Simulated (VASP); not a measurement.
Input of a VASP 6.6.1 run:

The input INCAR:

```
PREC = Accurate
ENCUT = 600
EDIFF = 1E-6
ISMEAR = 0
SIGMA = 0.1
LREAL = F
LASPH = T
NELM = 120
ALGO = Normal
ISIF = 2
LWAVE = F
LCHARG = T
GGA = PE
LELF = T
LVHAR = T
NBANDS = 36
GGA_COMPAT = F
```

File KPOINTS:

```
regular mesh
0
Gamma
  6 6 1
```

Contents of POSCAR:

```
Be3Se2S
1.0
    3.5944385994      0.0000000000      0.0000000000
   -1.7972192997      3.1128751394      0.0000000000
    0.0000000000      0.0000000000     17.6668551299
Be Se S
6 4 2
Direct
    0.6666666667      0.3333333333      0.6200867140
    0.3333333333      0.6666666667      0.7915745535
    0.6666666667      0.3333333333      0.9631943596
    0.3333333333      0.6666666667      0.4631943596
    0.6666666667      0.3333333333      0.2915745535
    0.3333333333      0.6666666667      0.1200867140
    0.3333333333      0.6666666667      0.6645019212
    0.6666666667      0.3333333333      0.8356403230
    0.3333333333      0.6666666667      0.3356403230
    0.6666666667      0.3333333333      0.1645019212
    0.3333333333      0.6666666667      0.0000021288
    0.6666666667      0.3333333333      0.5000021288
```

Potentials or basis: VASP PAW PBE potentials, release 64 (Be, Se, S).

Launch:

```sh
$ cat potpaw_PBE.64/Be/POTCAR potpaw_PBE.64/Se/POTCAR potpaw_PBE.64/S/POTCAR > POTCAR
$ mpirun -np 1 vasp_std > vasp.out
```

Question: Estimate the pressure.

Answer: -0.2 GPa.

Question: Estimate the largest force.

Answer: 0.079 eV/Å.

Question: Estimate the band gap on the k mesh.

Answer: 3.27 eV (least direct gap 3.90 eV).

Stress tensor (GPa, compression positive):
```
-0.42  0.00  0.00
 0.00 -0.42  0.00
 0.00  0.00  0.30
```

A k mesh can miss the band edges.

Time and hardware: the PBE single point behind this (12 atoms in its input) took 85 s of wall time on one MPI rank of Intel Xeon 8481C. The host was shared, so the time is rough.
